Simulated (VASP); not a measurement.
# SrSmBr4 (P-6m2) in VASP: single point with PBE

Aim: the single point of SrSmBr4 with PBE.

Everything below comes from runs of VASP 6.6.1. Logs are shortened: lines on timing, memory, paths and dates and some standing lists are left out, and cuts for length are marked.

## 1. The cell of the first run

It takes space group P-6m2 (No. 187, hexagonal). The conventional cell has a = 6.643 Å, b = 6.643 Å, c = 5.161 Å, α = 90.00°, β = 90.00°, γ = 120.00°. Sr (site symmetry -6m2) has 15 Br at 3.84 to 4.21 Å and 3 Sm at 3.84 Å and 2 Sr at 5.16 Å within 5.2 Å. Within 4.2 Å of Sm (site symmetry -6m2) lie 9 Br at 3.22 to 3.84 Å and 3 Sr at 3.84 Å. Within 4.2 Å of Br (site symmetry -6m2) lie 6 Br at 3.21 Å and 3 Sr at 3.84 Å and 3 Sm at 3.84 Å. Br (site symmetry mm2) has 6 Br at 3.21 to 3.34 Å and 2 Sm at 3.22 Å and 4 Sr at 4.21 Å within 4.3 Å.

The cell was generated, and may not be a known phase.

## 2. Single point, PBE

INCAR reads:

```
SYSTEM = SrSmBr4
  PREC = Accurate
  ENCUT = 690
  EDIFF = 1E-6
  ISMEAR = 0
  SIGMA = 0.1
  LREAL = .False.
  LASPH = .True.
  NELM = 300
  ALGO = All
  ISIF = 2
  LWAVE = .False.
  LCHARG = .False.
  GGA = PE
  NBANDS = 36
  GGA_COMPAT = .False.
  LMAXMIX = 6
  ISEARCH = 1
  KPAR = 4
```

KPOINTS reads:

```
Automatic mesh
0
Gamma
  3 3 4
  0 0 0
```

POSCAR reads:

```
SrSmBr4
1.0
    6.6429169500      0.0000000000      0.0000000000
   -3.3214584800      5.7529348400      0.0000000000
    0.0000000000      0.0000000000      5.1605630000
Sr Sm Br
1 1 4
Direct
    0.6666666700      0.3333333300      0.0000000000
    0.0000000000      0.0000000000      0.0000000000
    0.3333333300      0.6666666700      0.0000000000
    0.6643606200      0.8321803100      0.5000000000
    0.1678196900      0.8321803100      0.5000000000
    0.1678196900      0.3356393800      0.5000000000
```

Potentials or basis: VASP PAW PBE potentials, release 64 (Sr_sv, Sm, Br).

The run is started by

```bash
$ cat potpaw_PBE.64/Sr_sv/POTCAR potpaw_PBE.64/Sm/POTCAR potpaw_PBE.64/Br/POTCAR > POTCAR
$ mpirun -np 4 vasp_std > vasp.out
```

OUTCAR:

```text
SYSTEM = SrSmBr4
   PREC = Accurate
   ENCUT = 690
   EDIFF = 1E-6
   ISMEAR = 0
   LREAL = .False.
   LASPH = .True.
   NELM = 300
   ISIF = 2
   GGA = PE

 ion  position               nearest neighbor table
   1  0.667  0.333  0.000-   3 3.84   2 3.84   3 3.84   2 3.84   2 3.84   3 3.84
   2  0.000  0.000  0.000-   1 3.84   1 3.84   1 3.84
   3  0.333  0.667  0.000-   1 3.84   1 3.84   1 3.84
   4  0.664  0.832  0.500-
   5  0.168  0.832  0.500-
   6  0.168  0.336  0.500-

  LATTYP: Found a hexagonal cell.
 ALAT       =     6.6429169500
 C/A-ratio  =     0.7768519521

  Lattice vectors:

 A1 = (   6.6429169500,   0.0000000000,   0.0000000000)
 A2 = (  -3.3214584800,   5.7529348400,   0.0000000000)
 A3 = (   0.0000000000,   0.0000000000,   5.1605630000)

Analysis of symmetry for initial positions (statically):
=====================================================================
 Subroutine PRICEL returns:
 Original cell was already a primitive cell.

 Routine SETGRP: Setting up the symmetry group for a
 hexagonal supercell.

 Subroutine GETGRP returns: Found 12 space group operations
 (whereof 12 operations were pure point group operations)
 out of a pool of 24 trial point group operations.

The static configuration has the point symmetry D_3h.

Analysis of symmetry for dynamics (positions and initial velocities):
=====================================================================
 Subroutine PRICEL returns:
 Original cell was already a primitive cell.

 Routine SETGRP: Setting up the symmetry group for a
 hexagonal supercell.

 Subroutine GETGRP returns: Found 12 space group operations
 (whereof 12 operations were pure point group operations)
 out of a pool of 24 trial point group operations.

The dynamic configuration has the point symmetry D_3h.

 Subroutine INISYM returns: Found 12 space group operations
 (whereof 12 operations are pure point group operations),
 and found     1 'primitive' translations

----------------------------------------------------------------------------------------

                                     Primitive cell

  volume of cell :     197.2175

  direct lattice vectors                    reciprocal lattice vectors
     6.642916950  0.000000000  0.000000000     0.150536279  0.086912161  0.000000000
    -3.321458480  5.752934840  0.000000000     0.000000000  0.173824322  0.000000000
     0.000000000  0.000000000  5.160563000     0.000000000  0.000000000  0.193777307

  length of vectors
     6.642916950  6.642916958  5.160563000     0.173824323  0.173824322  0.193777307

  position of ions in fractional coordinates (direct lattice)
     0.666666670  0.333333330  0.000000000
     0.000000000  0.000000000  0.000000000
     0.333333330  0.666666670  0.000000000
     0.664360620  0.832180310  0.500000000
     0.167819690  0.832180310  0.500000000
     0.167819690  0.335639380  0.500000000

  ion indices of the primitive-cell ions
   primitive index   ion index
                 1           1
                 2           2
                 3           3
                 4           4
                 5           5
                 6           6

----------------------------------------------------------------------------------------

 KPOINTS: Automatic mesh

Automatic generation of k-mesh.
 Grid dimensions read from file:
 generate k-points for:    3    3    4

 Generating k-lattice:

  Cartesian coordinates                     Fractional coordinates (reciprocal lattice)
     0.050178760  0.028970720  0.000000000     0.333333333  0.000000000  0.000000000
     0.000000000  0.057941441  0.000000000     0.000000000  0.333333333  0.000000000
     0.000000000  0.000000000  0.048444327     0.000000000  0.000000000  0.250000000

  Length of vectors
     0.057941441  0.057941441  0.048444327

  Shift w.r.t. Gamma in fractional coordinates (k-lattice)
     0.000000000  0.000000000  0.000000000

 Subroutine IBZKPT returns following result:
 ===========================================

 Found      9 irreducible k-points:

 Following reciprocal coordinates:
            Coordinates               Weight
  0.000000  0.000000  0.000000      1.000000
  0.333333  0.000000  0.000000      6.000000
  0.333333  0.333333  0.000000      2.000000
  0.000000  0.000000  0.250000      2.000000
  0.333333  0.000000  0.250000     12.000000
  0.333333  0.333333  0.250000      4.000000
  0.000000  0.000000  0.500000      1.000000
  0.333333  0.000000  0.500000      6.000000
  0.333333  0.333333  0.500000      2.000000
   k-points           NKPTS =      9   k-points in BZ     NKDIM =      9   number of bands    NBANDS=     36
   number of dos      NEDOS =    301   number of ions     NIONS =      6
   total plane-waves  NPLWV = 172800
   dimension x,y,z NGX =    60 NGY =   60 NGZ =   48
   dimension x,y,z NGXF=   120 NGYF=  120 NGZF=   96
   ions per type =               1   1   4
   NGX,Y,Z   is equivalent  to a cutoff of  15.02, 15.02, 15.46 a.u.
   NGXF,Y,Z  is equivalent  to a cutoff of  30.03, 30.03, 30.93 a.u.
 SYSTEM =  SrSmBr4
   PREC   = accura    normal or accurate (medium, high low for compatibility)
   ISTART =      0    job   : 0-new  1-cont  2-samecut
   ICHARG =      2    charge: 1-file 2-atom 10-const
   ISPIN  =      1    spin polarized calculation?
   LNONCOLLINEAR =      F non collinear calculations
   LSORBIT =      F    spin-orbit coupling
   LASPH  =      T    aspherical Exc in radial PAW
   ENCUT  =  690.0 eV  50.71 Ry    7.12 a.u.  14.23 14.23 11.05*2*pi/ulx,y,z
   NELM   =    300;   NELMIN=  2; NELMDL= -5     # of ELM steps
   EDIFF  = 0.1E-05   stopping-criterion for ELM
   LREAL  =      F    real-space projection
   EDIFFG = 0.1E-04   stopping-criterion for IOM
   NSW    =      0    number of steps for IOM
   IBRION =     -1    ionic relax: 0-MD 1-quasi-New 2-CG
   NFREE  =      0    steps in history (QN), initial steepest desc. (CG)
   ISIF   =      2    stress and relaxation
   ISYM   =      2    0-nonsym 1-usesym 2-fastsym
   POTIM  = 0.5000    time-step for ionic-motion
   TEBEG  =    0.0;   TEEND  =   0.0 temperature during run
   PSTRESS=    0.0 pullay stress
   NELECT =      54.0000    total number of electrons
   NUPDOWN=      -1.0000    fix difference up-down
   EMIN   =  10.00;   EMAX   =-10.00  energy-range for DOS
   EFERMI =   0.00;   METHOD = LEGACY
   ISMEAR =     0;   SIGMA  =   0.10  broadening in eV -4-tet -1-fermi 0-gaus
   EFERMI_NEDOS =   21; number of points for ismear=-14 and -15
   IALGO  =     58    algorithm
   IMIX   =      4    mixing-type and parameters
     AMIX     =   0.40;   BMIX     =  1.00
     AMIX_MAG =   1.60;   BMIX_MAG =  1.00
  volume/ion in A,a.u.               =      32.87       221.81
  Fermi-wavevector in a.u.,A,eV,Ry     =   1.063060  2.008891 15.375887  1.130096
  Thomas-Fermi vector in A             =   2.198532
   LORBIT       =      0    0 simple, 1 ext, 2 COOP (PROOUT), +10 PAW based schemes
   GGA     = PE    functional components
   LHFCALC =     F    Hartree Fock is set to
   AEXX    =    0.0000 exact exchange contribution
   IVDW    =     0    specifies the selected vdW correction
   LEPSILON=     F    determine dielectric tensor
   LRPA    =     F    only Hartree local field effects (RPA)
 non-spin polarized calculation
 Gauss-broadening in eV      SIGMA  =   0.10
  energy-cutoff  :      690.00
  volume of cell :      197.22
 maximum number of plane-waves:      8170
 NGX is ok and might be reduce to    60

 number of electron      54.0000000 magnetization

 Free energy of the ion-electron system (eV)
  ---------------------------------------------------
  ext. energy  EPLUGINS =         0.00000000
  ---------------------------------------------------
  free energy    TOTEN  =       -18.16322060 eV

  energy without entropy =      -18.02003857  energy(sigma->0) =      -18.09162958

 E-fermi :   2.8096     XC(G=0):  -8.5402

 val. band max:        2.8060444578   @ k =   0.3333   0.0000   0.2500
 cond. band min:       2.8082749253   @ k =   0.3333   0.3333   0.5000
 fundamental gap:      0.0022304675
 Fermi energy:         2.8096289913

 k-point     1 :       0.0000    0.0000    0.0000
  band No.  band energies     occupation
      1     -37.2035      2.00000
      2     -35.4124      2.00000
      3     -17.3440      2.00000
      4     -17.3440      2.00000
      5     -17.3263      2.00000
      6     -17.0448      2.00000
[... 28 lines left out ...]
     35       4.4953      0.00000
     36       4.5133      0.00000

 k-point     2 :       0.3333    0.0000    0.0000
  band No.  band energies     occupation
      1     -37.2034      2.00000
      2     -35.4125      2.00000
      3     -17.3523      2.00000
      4     -17.3280      2.00000
      5     -17.3256      2.00000
      6     -17.0649      2.00000
[... 28 lines left out ...]
     35       4.2966      0.00000
     36       4.8488      0.00000

 k-point     3 :       0.3333    0.3333    0.0000
  band No.  band energies     occupation
      1     -37.2034      2.00000
      2     -35.4126      2.00000
      3     -17.3628      2.00000
      4     -17.3252      2.00000
      5     -17.3115      2.00000
      6     -17.0800      2.00000
[... 28 lines left out ...]
     35       4.1769      0.00000
     36       5.1549      0.00000
[... 157 lines left out ...]
 k-point     8 :       0.3333    0.0000    0.5000
  band No.  band energies     occupation
      1     -37.2031      2.00000
      2     -35.4123      2.00000
      3     -17.3493      2.00000
      4     -17.3351      2.00000
      5     -17.3258      2.00000
      6     -17.0540      2.00000
[... 28 lines left out ...]
     35       4.5321      0.00000
     36       5.0281      0.00000

 k-point     9 :       0.3333    0.3333    0.5000
  band No.  band energies     occupation
      1     -37.2030      2.00000
      2     -35.4124      2.00000
      3     -17.3585      2.00000
      4     -17.3343      2.00000
      5     -17.3103      2.00000
      6     -17.0687      2.00000
[... 28 lines left out ...]
     35       4.7133      0.00000
     36       4.7435      0.00000

------------------------ aborting loop because EDIFF is reached ----------------------------------------

  FORCE on cell =-STRESS in cart. coord.  units (eV):
  Direction    XX          YY          ZZ          XY          YZ          ZX
  --------------------------------------------------------------------------------------
  -------------------------------------------------------------------------------------
  Total        2.7140490      2.7140490     -4.5267625     -0.0000000     -0.0000000      0.0000000
  in kB       22.0486961     22.0486961    -36.7750209     -0.0000000     -0.0000000      0.0000000
  external PRESSURE =       2.4407904 kB  Pullay stress =       0.0000000 kB

 VOLUME and BASIS-vectors are now :
 -----------------------------------------------------------------------------
  energy-cutoff  :      690.00
  volume of cell :      197.22
      direct lattice vectors                 reciprocal lattice vectors
     6.642916950  0.000000000  0.000000000     0.150536279  0.086912161  0.000000000
    -3.321458480  5.752934840  0.000000000     0.000000000  0.173824322  0.000000000
     0.000000000  0.000000000  5.160563000     0.000000000  0.000000000  0.193777307

 POSITION                                       TOTAL-FORCE (eV/Angst)
 -----------------------------------------------------------------------------------
      3.32146      1.91764      0.00000         0.000000     -0.000000      0.000000
      0.00000      0.00000      0.00000         0.000000     -0.000000      0.000000
     -0.00000      3.83529      0.00000         0.000000     -0.000000      0.000000
      1.64924      4.78748      2.58028         0.842437      0.486381     -0.000000
     -1.64924      4.78748      2.58028        -0.842437      0.486381     -0.000000
     -0.00000      1.93091      2.58028         0.000000     -0.972762      0.000000
 -----------------------------------------------------------------------------------
    total drift:                               -0.000001      0.000000      0.000000

  FREE ENERGIE OF THE ION-ELECTRON SYSTEM (eV)
  ---------------------------------------------------
  free  energy   TOTEN  =       -18.1632206035 eV

  energy  without entropy=      -18.0200281985  energy(sigma->0) =      -18.09162440
```

It took 2.8 min on 4 MPI ranks of Intel Xeon 6975P-C (Granite Rapids), shared host; peak memory 0.58 GiB.

Results:

```
Free energy            : -18.1632 eV
Pressure               : 0.2 GPa
Largest force          : 0.973 eV/Å
Band gap on the k mesh : zero (bands 27 and 28 overlap by 0.06 eV)
```

Forces on the atoms (eV/Å):
```
Sr   0.000  0.000  0.000
Sm   0.000  0.000  0.000
Br   0.000  0.000  0.000
Br   0.842  0.486  0.000
Br  -0.842  0.486  0.000
Br   0.000 -0.973  0.000
```

Caveat: the k points lie up to 0.36 Å⁻¹ apart; spin-orbit coupling is left out, which moves the levels of the heavy elements; the run has no spin polarisation; semilocal functionals describe open f shells poorly, which spoils levels, moments and volumes.
